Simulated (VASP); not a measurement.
# Fe (Im-3m) in VASP: notebook, part 2 of 2

VASP 6.6.1. The steps go on from the part before.

## Step 5: Single point, PBE, collinear spin, ferromagnetic start

Contents of INCAR:

```
ALGO     = Normal         # electronic algorithm
EDIFF    = 1E-6           # SCF threshold, eV
ENCUT    = 520            # plane-wave cutoff, eV
GGA      = PE             # functional
ISIF     = 2              # what is computed and relaxed
ISMEAR   = 1              # smearing method
ISPIN    = 2              # spin polarisation
LASPH    = True           # aspherical terms in the spheres
LCHARG   = False          # write CHGCAR
LMAXMIX  = 4              # l up to which the mixer works
LORBIT   = 11             # projections on sites
LREAL    = False          # projectors in reciprocal space
LWAVE    = False          # write WAVECAR
MAGMOM   = 2.208          # initial moments
NBANDS   = 14             # bands
NELM     = 150            # most SCF steps
PREC     = Accurate       # precision mode
SIGMA    = 0.3            # smearing width, eV
```

Contents of KPOINTS:

```
k-points
0
Gamma
  15 15 15
```

Contents of POSCAR:

```
Fe
1.0
   -1.4163059769      1.4163059769      1.4163059769
    1.4163059769     -1.4163059769      1.4163059769
    1.4163059769      1.4163059769     -1.4163059769
Fe
1
Direct
    0.0000000000      0.0000000000      0.0000000000
```

Started as:

```
cat potpaw_PBE.64/Fe/POTCAR > POTCAR
mpirun -np 1 vasp_std > vasp.out
```

It took 61 s on 1 thread of AMD EPYC 7R13, shared host; peak memory 0.11 GiB.

It converged, with:

* Free energy: -8.2441 eV
* Pressure: -0.2 GPa
* Net moment: 2.19 μB per cell
* Site moments: Fe +2.19 μB
* Valence electrons inside the program's atomic spheres: Fe 7.27

Levels at points of the mesh, in eV from the Fermi level:
Spin up:
| k point | band 1 | band 2 | band 3 | band 4 | band 5 | band 6 | band 7 | band 8 | band 9 | band 10 |
| --- | --- | --- | --- | --- | --- | --- | --- | --- | --- | --- |
| (0.00, 0.00, 0.00) | -8.43 | -2.31 | -2.31 | -2.31 | -1.10 | -1.10 | 25.02 | 25.02 | 25.02 | 30.10 |
Spin down:
```
           k point  band 1  band 2  band 3  band 4  band 5  band 6
(0.00, 0.00, 0.00)   -8.27   -0.39   -0.39   -0.39    1.66    1.66
```

## Step 6: Single point, PBE

This run uses another cell than the first one, of 10.53 Å³/atom, 0.927 times its volume.

Contents of INCAR:

```
  PREC = Accurate
  ENCUT = 600
  EDIFF = 1E-6
  ISMEAR = -1
  SIGMA = 0.1
  LREAL = F
  LASPH = T
  NELM = 120
  ALGO = Normal
  ISIF = 2
  LWAVE = F
  LCHARG = F
  GGA = PE
  NBANDS = 10
  GGA_COMPAT = F
```

Contents of KPOINTS:

```
Automatic mesh
0
Gamma
  3 3 3
```

Contents of POSCAR:

```
Fe
1.0
   -1.3807996972      1.3807996972      1.3807996972
    1.3807996972     -1.3807996972      1.3807996972
    1.3807996972      1.3807996972     -1.3807996972
Fe
1
Direct
    0.0000000000      0.0000000000      0.0000000000
```

Potentials or basis: VASP PAW PBE potentials, release 64 (Fe).

Started as:

```
cat potpaw_PBE.64/Fe/POTCAR > POTCAR
mpirun -np 1 vasp_std > vasp.out
```

OUTCAR:

```text
PREC = Accurate
   ENCUT = 600
   EDIFF = 1E-6
   ISMEAR = -1
   LREAL = F
   LASPH = T
   NELM = 120
   ISIF = 2
   GGA = PE

 ion  position               nearest neighbor table
   1  0.000  0.000  0.000-

  LATTYP: Found a body centered cubic cell.
 ALAT       =     2.7615993944

  Lattice vectors:

 A1 = (  -1.3807996972,   1.3807996972,   1.3807996972)
 A2 = (   1.3807996972,  -1.3807996972,   1.3807996972)
 A3 = (   1.3807996972,   1.3807996972,  -1.3807996972)

Analysis of symmetry for initial positions (statically):
=====================================================================
 Subroutine PRICEL returns:
 Original cell was already a primitive cell.

 Routine SETGRP: Setting up the symmetry group for a
 body centered cubic supercell.

 Subroutine GETGRP returns: Found 48 space group operations
 (whereof 48 operations were pure point group operations)
 out of a pool of 48 trial point group operations.

The static configuration has the point symmetry O_h .

Analysis of symmetry for dynamics (positions and initial velocities):
=====================================================================
 Subroutine PRICEL returns:
 Original cell was already a primitive cell.

 Routine SETGRP: Setting up the symmetry group for a
 body centered cubic supercell.

 Subroutine GETGRP returns: Found 48 space group operations
 (whereof 48 operations were pure point group operations)
 out of a pool of 48 trial point group operations.

The dynamic configuration has the point symmetry O_h .

 Subroutine INISYM returns: Found 48 space group operations
 (whereof 48 operations are pure point group operations),
 and found     1 'primitive' translations

----------------------------------------------------------------------------------------

[... 90 lines left out ...]
  volume/ion in A,a.u.               =      10.53        71.06
  Fermi-wavevector in a.u.,A,eV,Ry     =   1.493783  2.822840 30.359868  2.231387
  Thomas-Fermi vector in A             =   2.606139
   LORBIT       =      0    0 simple, 1 ext, 2 COOP (PROOUT), +10 PAW based schemes
   GGA     = PE    functional components
   LHFCALC =     F    Hartree Fock is set to
   AEXX    =    0.0000 exact exchange contribution
   IVDW    =     0    specifies the selected vdW correction
   LEPSILON=     F    determine dielectric tensor
   LRPA    =     F    only Hartree local field effects (RPA)
 non-spin polarized calculation
  energy-cutoff  :      600.00
  volume of cell :       10.53
 maximum number of plane-waves:       369
   NGX =  9   NGY =  9   NGZ =  9

 number of electron       7.9999995 magnetization

 Free energy of the ion-electron system (eV)
  ---------------------------------------------------
  ext. energy  EPLUGINS =         0.00000000
  ---------------------------------------------------
  free energy    TOTEN  =        -7.22116598 eV

  energy without entropy =       -7.04444800  energy(sigma->0) =       -7.13280699

 E-fermi :   6.5710     XC(G=0): -13.6262

 val. band max:        6.4964208790   @ k =   0.0000   0.0000   0.0000
 cond. band min:       6.6507568628   @ k =   0.3333   0.0000   0.0000
 fundamental gap:      0.1543359838
 Fermi energy:         6.5710408261

 k-point     1 :       0.0000    0.0000    0.0000
  band No.  band energies     occupation
      1      -2.1736      2.00000
      2       4.7669      2.00000
      3       4.7669      2.00000
      4       4.7669      2.00000
      5       6.4964      1.35670
      6       6.4964      1.35670
      7      32.3290      0.00000
      8      32.3290      0.00000
      9      32.3290      0.00000
     10      38.0767      0.00000
[... 27 lines left out ...]
 k-point     4 :      -0.3333    0.3333    0.3333
  band No.  band energies     occupation
      1       2.5978      2.00000
      2       3.0466      2.00000
      3       6.0239      1.99162
      4       6.0239      1.99162
      5       6.8254      0.14576
      6      10.2906      0.00000
      7      21.2507      0.00000
      8      21.2507      0.00000
      9      24.0711      0.00000
     10      26.3536      0.00000

------------------------ aborting loop because EDIFF is reached ----------------------------------------

  FORCE on cell =-STRESS in cart. coord.  units (eV):
  Direction    XX          YY          ZZ          XY          YZ          ZX
  --------------------------------------------------------------------------------------
  -------------------------------------------------------------------------------------
  Total        1.1109615      1.1109615      1.1109615     -0.0000000     -0.0000000      0.0000000
  in kB      169.0275717    169.0275717    169.0275717     -0.0000000     -0.0000000      0.0000000
  external PRESSURE =     169.0275717 kB  Pullay stress =       0.0000000 kB

 VOLUME and BASIS-vectors are now :
 -----------------------------------------------------------------------------
  energy-cutoff  :      600.00
  volume of cell :       10.53
      direct lattice vectors                 reciprocal lattice vectors
    -1.380799697  1.380799697  1.380799697     0.000000000  0.362109002  0.362109002
     1.380799697 -1.380799697  1.380799697     0.362109002  0.000000000  0.362109002
     1.380799697  1.380799697 -1.380799697     0.362109002  0.362109002  0.000000000

 POSITION                                       TOTAL-FORCE (eV/Angst)
 -----------------------------------------------------------------------------------
      0.00000      0.00000      0.00000         0.000000      0.000000      0.000000
 -----------------------------------------------------------------------------------
    total drift:                                0.000000      0.000000      0.000000

  FREE ENERGIE OF THE ION-ELECTRON SYSTEM (eV)
  ---------------------------------------------------
  free  energy   TOTEN  =        -7.2211659832 eV

  energy  without entropy=       -7.0444479952  energy(sigma->0) =       -7.13280699
```

OSZICAR:

```text
N       E                     dE             d eps       ncg     rms          rms(c)
DAV:   1     0.196196647267E+02    0.19620E+02   -0.50404E+03    80   0.117E+03
DAV:   2    -0.830235114310E+01   -0.27922E+02   -0.27278E+02    80   0.148E+02
DAV:   3    -0.871110532165E+01   -0.40875E+00   -0.39781E+00    86   0.207E+01
DAV:   4    -0.871297558824E+01   -0.18703E-02   -0.18694E-02    80   0.125E+00
DAV:   5    -0.871299562999E+01   -0.20042E-04   -0.20042E-04    84   0.125E-01    0.121E+01
DAV:   6    -0.729944267649E+01    0.14136E+01   -0.93756E+00    84   0.521E+01    0.229E+00
DAV:   7    -0.724218508425E+01    0.57258E-01   -0.17594E-01    86   0.751E+00    0.124E+00
DAV:   8    -0.722293684423E+01    0.19248E-01   -0.52871E-03    98   0.669E-01    0.311E-01
DAV:   9    -0.722116981096E+01    0.17670E-02   -0.93396E-04    90   0.276E-01    0.752E-02
DAV:  10    -0.722116733910E+01    0.24719E-05   -0.13538E-05    80   0.500E-02    0.109E-02
DAV:  11    -0.722116580295E+01    0.15361E-05   -0.80289E-08    48   0.329E-03    0.148E-03
DAV:  12    -0.722116598321E+01   -0.18025E-06   -0.97246E-09    40   0.104E-03
   1 F= -.72211660E+01 E0= -.71328070E+01  d E =-.176718E+00
```

Wall time 2.3 s (1 thread of Intel Xeon 8259CL, shared host); peak memory 0.12 GiB.

Results:

* Free energy: -7.2212 eV
* Pressure: 16.9 GPa
* Band gap on the k mesh: zero (band 4 reaches 6.70 eV, above the bottom of band 5 at 6.50 eV)

Caveat: the k points lie up to 1.07 Å⁻¹ apart; the run has no spin polarisation. Spin polarisation is off, so any magnetic state and its effect on volume and gap are missing.

## Step 7: Overview

```tsv
spin	cell	k mesh	cutoff (eV)	smearing	gap on the mesh (eV)	pressure (GPa)	moment (μB)
collinear, ferromagnetic start	a = 2.453 Å, angles 109.5°, 1 atom	15 × 15 × 15	520	methfessel-paxton 0.03 eV	none	-0.3	2.18
collinear, ferromagnetic start	a = 2.453 Å, angles 109.5°, 1 atom	15 × 15 × 15	520	methfessel-paxton 0.1 eV	none	0.0	2.19
collinear, ferromagnetic start	a = 2.453 Å, angles 109.5°, 1 atom	15 × 15 × 15	520	methfessel-paxton 0.2 eV	none	-0.1	2.20
collinear, ferromagnetic start	a = 2.453 Å, angles 109.5°, 1 atom	15 × 15 × 15	520	methfessel-paxton 0.3 eV	none	-0.2	2.19
off	a = 2.392 Å, angles 109.5°, 1 atom	3 × 3 × 3	600	fermi-dirac 0.1 eV	none	16.9	-
```

Alike in all rows: task single point; level PBE; potentials or basis VASP PAW PBE potentials, release 64 (Fe).

Caveats: some runs use coarse meshes.

Total energies depend on the potentials used, so only differences within one code and one set of settings carry meaning.
